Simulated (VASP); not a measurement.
# Zr2S3 (P4/nmm) in VASP: notebook

The runs below take Zr2S3 through single point, with PBE.

All numbers are computed with VASP 6.6.1; they aren't measurements. Logs are shortened: lines on timing, memory, paths and dates and some standing lists are left out, and cuts for length are marked.

### 1 The cell of the first run

It takes space group P4/nmm (No. 129, tetragonal). Conventional cell: a = 4.399 Å, b = 4.399 Å, c = 11.313 Å, α = 90.00°, β = 90.00°, γ = 90.00°. Zr (site symmetry 4mm) has 4 S at 2.55 Å within 3.4 Å. Zr (site symmetry 4mm) has 8 S at 2.68 to 2.73 Å within 3.5 Å. Within 3.4 Å of S (site symmetry 2mm) lie 4 Zr at 2.55 to 2.73 Å and 5 S at 3.11 to 3.14 Å. S (site symmetry -4m2) has 4 Zr at 2.68 Å and 6 S at 3.11 to 3.14 Å within 3.5 Å.

### 2 Single point, PBE (atoms taken out)

File INCAR:

```
SYSTEM = Zr2S3
  ALGO = Normal
  EDIFF = 1E-6
  ENCUT = 500
  GGA = PE
  GGA_COMPAT = .FALSE.
  ISIF = 2
  ISMEAR = 0
  LASPH = .TRUE.
  LCHARG = .TRUE.
  LELF = .TRUE.
  LREAL = .FALSE.
  LVHAR = .TRUE.
  LWAVE = .FALSE.
  NBANDS = 53
  NELM = 120
  PREC = Accurate
  SIGMA = 0.1
```

File KPOINTS:

```
k-points
0
G
  8 8 4
  0 0 0
```

File POSCAR:

```
Zr2S3
1.0
    4.3994173990      0.0000000000      0.0000000000
    0.0000000000      4.3994173990      0.0000000000
    0.0000000000      0.0000000000     11.3128195986
Zr S
4 6
Direct
    0.5000000000      0.0000000000      0.8915104854
    0.0000000000      0.5000000000      0.6350134683
    0.5000000000      0.0000000000      0.3649865317
    0.0000000000      0.5000000000      0.1084895146
    0.0000000000      0.0000000000      0.7775921807
    0.5000000000      0.5000000000      0.5000000000
    0.0000000000      0.0000000000      0.2224078193
    0.0000000000      0.0000000000      0.5000000000
    0.5000000000      0.5000000000      0.2224078193
    0.5000000000      0.5000000000      0.7775921807
```

Potentials or basis: VASP PAW PBE potentials, release 64 (Zr_sv, S).

Command:

```console
cat potpaw_PBE.64/Zr_sv/POTCAR potpaw_PBE.64/S/POTCAR > POTCAR
mpirun -np 1 vasp_std > vasp.out
```

OUTCAR:

```text
SYSTEM = Zr2S3
   EDIFF = 1E-6
   ENCUT = 500
   GGA = PE
   ISIF = 2
   ISMEAR = 0
   LASPH = .TRUE.
   LREAL = .FALSE.
   NELM = 120
   PREC = Accurate

 ion  position               nearest neighbor table
   1  0.500  0.000  0.892-   5 2.55  10 2.55  10 2.55   5 2.55
   2  0.000  0.500  0.635-   6 2.68   8 2.68   8 2.68   6 2.68   5 2.73   5 2.73  10 2.73  10 2.73

   3  0.500  0.000  0.365-   6 2.68   8 2.68   6 2.68   8 2.68   7 2.73   9 2.73   7 2.73   9 2.73

   4  0.000  0.500  0.108-   7 2.55   9 2.55   7 2.55   9 2.55
   5  0.000  0.000  0.778-   1 2.55   1 2.55   2 2.73   2 2.73
   6  0.500  0.500  0.500-   2 2.68   3 2.68   3 2.68   2 2.68
   7  0.000  0.000  0.222-   4 2.55   4 2.55   3 2.73   3 2.73
   8  0.000  0.000  0.500-   2 2.68   3 2.68   2 2.68   3 2.68
   9  0.500  0.500  0.222-   4 2.55   4 2.55   3 2.73   3 2.73
  10  0.500  0.500  0.778-   1 2.55   1 2.55   2 2.73   2 2.73

  LATTYP: Found a simple tetragonal cell.
 ALAT       =     4.3994173990
 C/A-ratio  =     2.5714358454

  Lattice vectors:

 A1 = (   4.3994173990,   0.0000000000,   0.0000000000)
 A2 = (   0.0000000000,   4.3994173990,   0.0000000000)
 A3 = (   0.0000000000,   0.0000000000,  11.3128195986)

Analysis of symmetry for initial positions (statically):
=====================================================================
 Subroutine PRICEL returns:
 Original cell was already a primitive cell.

 Routine SETGRP: Setting up the symmetry group for a
 simple tetragonal supercell.

 Subroutine GETGRP returns: Found 16 space group operations
 (whereof  8 operations were pure point group operations)
 out of a pool of 16 trial point group operations.

The static configuration has the point symmetry D_2d.
 The point group associated with its full space group is D_4h.

Analysis of symmetry for dynamics (positions and initial velocities):
=====================================================================
 Subroutine PRICEL returns:
 Original cell was already a primitive cell.

 Routine SETGRP: Setting up the symmetry group for a
 simple tetragonal supercell.

 Subroutine GETGRP returns: Found 16 space group operations
 (whereof  8 operations were pure point group operations)
 out of a pool of 16 trial point group operations.

The dynamic configuration has the point symmetry D_2d.
 The point group associated with its full space group is D_4h.

 Subroutine INISYM returns: Found 16 space group operations
[... 119 lines left out ...]
   ISIF   =      2    stress and relaxation
   ISYM   =      2    0-nonsym 1-usesym 2-fastsym
   POTIM  = 0.5000    time-step for ionic-motion
   TEBEG  =    0.0;   TEEND  =   0.0 temperature during run
   PSTRESS=    0.0 pullay stress
   NELECT =      84.0000    total number of electrons
   NUPDOWN=      -1.0000    fix difference up-down
   EMIN   =  10.00;   EMAX   =-10.00  energy-range for DOS
   EFERMI =   0.00;   METHOD = LEGACY
   ISMEAR =     0;   SIGMA  =   0.10  broadening in eV -4-tet -1-fermi 0-gaus
   EFERMI_NEDOS =   21; number of points for ismear=-14 and -15
   IALGO  =     38    algorithm
   IMIX   =      4    mixing-type and parameters
     AMIX     =   0.40;   BMIX     =  1.00
     AMIX_MAG =   1.60;   BMIX_MAG =  1.00
  volume/ion in A,a.u.               =      21.90       147.76
  Fermi-wavevector in a.u.,A,eV,Ry     =   1.189545  2.247914 19.252478  1.415017
  Thomas-Fermi vector in A             =   2.325650
   LORBIT       =      0    0 simple, 1 ext, 2 COOP (PROOUT), +10 PAW based schemes
   GGA     = PE    functional components
   LHFCALC =     F    Hartree Fock is set to
   AEXX    =    0.0000 exact exchange contribution
   IVDW    =     0    specifies the selected vdW correction
   LEPSILON=     F    determine dielectric tensor
   LRPA    =     F    only Hartree local field effects (RPA)
 non-spin polarized calculation
 Gauss-broadening in eV      SIGMA  =   0.10
  energy-cutoff  :      500.00
  volume of cell :      218.96
 maximum number of plane-waves:      5648
   NGX = 17   NGY = 17   NGZ = 41

 number of electron      83.9999992 magnetization

 Free energy of the ion-electron system (eV)
  ---------------------------------------------------
  ext. energy  EPLUGINS =         0.00000000
  ---------------------------------------------------
  free energy    TOTEN  =       -69.15449828 eV

  energy without entropy =      -69.12540046  energy(sigma->0) =      -69.13994937

 E-fermi :   7.1559     XC(G=0): -10.0232

 val. band max:        7.1483154677   @ k =   0.1250   0.1250   0.5000
 cond. band min:       7.1604197616   @ k =   0.0000   0.0000   0.5000
 fundamental gap:      0.0121042939
 Fermi energy:         7.1558919132

 k-point     1 :       0.0000    0.0000    0.0000
  band No.  band energies     occupation
      1     -43.3047      2.00000
      2     -43.3028      2.00000
      3     -42.7714      2.00000
      4     -42.7665      2.00000
      5     -21.3162      2.00000
      6     -21.2952      2.00000
[... 1333 lines left out ...]
     52       9.2201      0.00000
     53       9.6021      0.00000

 [... further k-points ...]

------------------------ aborting loop because EDIFF is reached ----------------------------------------

  FORCE on cell =-STRESS in cart. coord.  units (eV):
  Direction    XX          YY          ZZ          XY          YZ          ZX
  --------------------------------------------------------------------------------------
  -------------------------------------------------------------------------------------
  Total       -0.0595225     -0.0595225     -0.0351217      0.0000000      0.0000000      0.0000000
  in kB       -0.4355422     -0.4355422     -0.2569950      0.0000000      0.0000000      0.0000000
  external PRESSURE =      -0.3760265 kB  Pullay stress =       0.0000000 kB

 VOLUME and BASIS-vectors are now :
 -----------------------------------------------------------------------------
  energy-cutoff  :      500.00
  volume of cell :      218.96
      direct lattice vectors                 reciprocal lattice vectors
     4.399417399  0.000000000  0.000000000     0.227302824  0.000000000  0.000000000
     0.000000000  4.399417399  0.000000000     0.000000000  0.227302824  0.000000000
     0.000000000  0.000000000 11.312819599     0.000000000  0.000000000  0.088395293

 POSITION                                       TOTAL-FORCE (eV/Angst)
 -----------------------------------------------------------------------------------
      2.19971      0.00000     10.08550        -0.000000     -0.000000      0.004581
      0.00000      2.19971      7.18379         0.000000     -0.000000     -0.001896
      2.19971      0.00000      4.12903         0.000000     -0.000000      0.001896
      0.00000      2.19971      1.22732         0.000000     -0.000000     -0.004581
      0.00000      0.00000      8.79676         0.000000     -0.000000     -0.000770
      2.19971      2.19971      5.65641         0.000000     -0.000000      0.000000
      0.00000      0.00000      2.51606         0.000000     -0.000000      0.000770
      0.00000      0.00000      5.65641         0.000000      0.000000      0.000000
      2.19971      2.19971      2.51606         0.000000      0.000000      0.000770
      2.19971      2.19971      8.79676        -0.000000      0.000000     -0.000770
 -----------------------------------------------------------------------------------
    total drift:                                0.000000      0.000000      0.000000

  FREE ENERGIE OF THE ION-ELECTRON SYSTEM (eV)
  ---------------------------------------------------
  free  energy   TOTEN  =       -69.1544982788 eV

  energy  without entropy=      -69.1254004594  energy(sigma->0) =      -69.13994937
```

Run time: 9.8 min. Hardware: 1 thread of AMD EPYC 9755, shared host; peak memory 0.48 GiB.

Results:

| Quantity | Value |
| --- | --- |
| Free energy | -69.1545 eV |
| Pressure | 0.0 GPa |
| Largest force | 0.005 eV/Å |
| Band gap on the k mesh | zero (bands 42 and 43 overlap by 0.45 eV) |

Forces on the atoms (eV/Å):
```
Zr   0.000  0.000  0.005
Zr   0.000  0.000 -0.002
Zr   0.000  0.000  0.002
Zr   0.000  0.000 -0.005
S    0.000  0.000 -0.001
S    0.000  0.000  0.000
S    0.000  0.000  0.001
S    0.000  0.000  0.000
S    0.000  0.000  0.001
S    0.000  0.000 -0.001
```

Caveat: the cell differs from its parent crystal (atoms taken out).

### 3 Single point, PBE

File INCAR:

```
  PREC = Accurate
  ENCUT = 500
  EDIFF = 1E-6
  ISMEAR = 0
  SIGMA = 0.1
  LREAL = F
  LASPH = T
  NELM = 120
  ALGO = Normal
  ISIF = 2
  LWAVE = F
  LCHARG = F
  GGA = PE
  NBANDS = 53
  GGA_COMPAT = F
```

File KPOINTS:

```
regular mesh
0
Gamma
  8 8 4
```

File POSCAR:

```
Zr2S3
1.0
    4.3995042723      0.0000000000      0.0000000000
    0.0000000000      4.3995042723      0.0000000000
    0.0000000000      0.0000000000     11.3122072023
Zr S
4 6
Direct
    0.5000000000      0.0000000000      0.8915209855
    0.0000000000      0.5000000000      0.6350289323
    0.5000000000      0.0000000000      0.3649710677
    0.0000000000      0.5000000000      0.1084790145
    0.0000000000      0.0000000000      0.7776060843
    0.5000000000      0.5000000000      0.5000000000
    0.0000000000      0.0000000000      0.2223939157
    0.0000000000      0.0000000000      0.5000000000
    0.5000000000      0.5000000000      0.2223939157
    0.5000000000      0.5000000000      0.7776060843
```

Potentials or basis: VASP PAW PBE potentials, release 64 (Zr_sv, S).

Command:

```console
cat potpaw_PBE.64/Zr_sv/POTCAR potpaw_PBE.64/S/POTCAR > POTCAR
mpirun -np 1 vasp_std > vasp.out
```

It took 13 min on 1 thread of AMD EPYC 9755, shared host; peak memory 0.48 GiB.

The run converged. Its results:

```
Free energy            : -69.1545 eV
Pressure               : 0.0 GPa
Largest force          : 0.005 eV/Å
Band gap on the k mesh : zero (bands 42 and 43 overlap by 0.45 eV)
```

Forces on the atoms (eV/Å):
```
Zr   0.000  0.000  0.005
Zr   0.000  0.000 -0.003
Zr   0.000  0.000  0.003
Zr   0.000  0.000 -0.005
S    0.000  0.000 -0.001
S    0.000  0.000  0.000
S    0.000  0.000  0.001
S    0.000  0.000  0.000
S    0.000  0.000  0.001
S    0.000  0.000 -0.001
```

Levels at points of the mesh, in eV from the Fermi level:
| k point | band 38 | band 39 | band 40 | band 41 | band 42 | band 43 | band 44 | band 45 | band 46 | band 47 |
| --- | --- | --- | --- | --- | --- | --- | --- | --- | --- | --- |
| (0.00, 0.00, 0.00) | -1.85 | -1.41 | -1.41 | -0.79 | -0.28 | 0.06 | 0.24 | 0.32 | 0.55 | 1.10 |
| (0.50, 0.00, 0.00) | -3.17 | -2.24 | -2.24 | -0.51 | -0.51 | 0.33 | 0.33 | 0.53 | 0.53 | 0.76 |
| (0.50, 0.50, 0.00) | -2.32 | -0.72 | -0.72 | -0.36 | -0.36 | -0.12 | -0.12 | 0.30 | 0.30 | 0.75 |
| (0.00, 0.00, 0.50) | -1.86 | -1.46 | -1.46 | -0.20 | -0.17 | -0.14 | 0.00 | 0.24 | 0.74 | 0.92 |
| (0.50, 0.00, 0.50) | -3.14 | -2.45 | -2.45 | -0.39 | -0.39 | 0.28 | 0.28 | 0.31 | 0.31 | 0.80 |
| (0.50, 0.50, 0.50) | -2.33 | -0.71 | -0.71 | -0.36 | -0.36 | -0.31 | -0.31 | 0.37 | 0.37 | 0.77 |
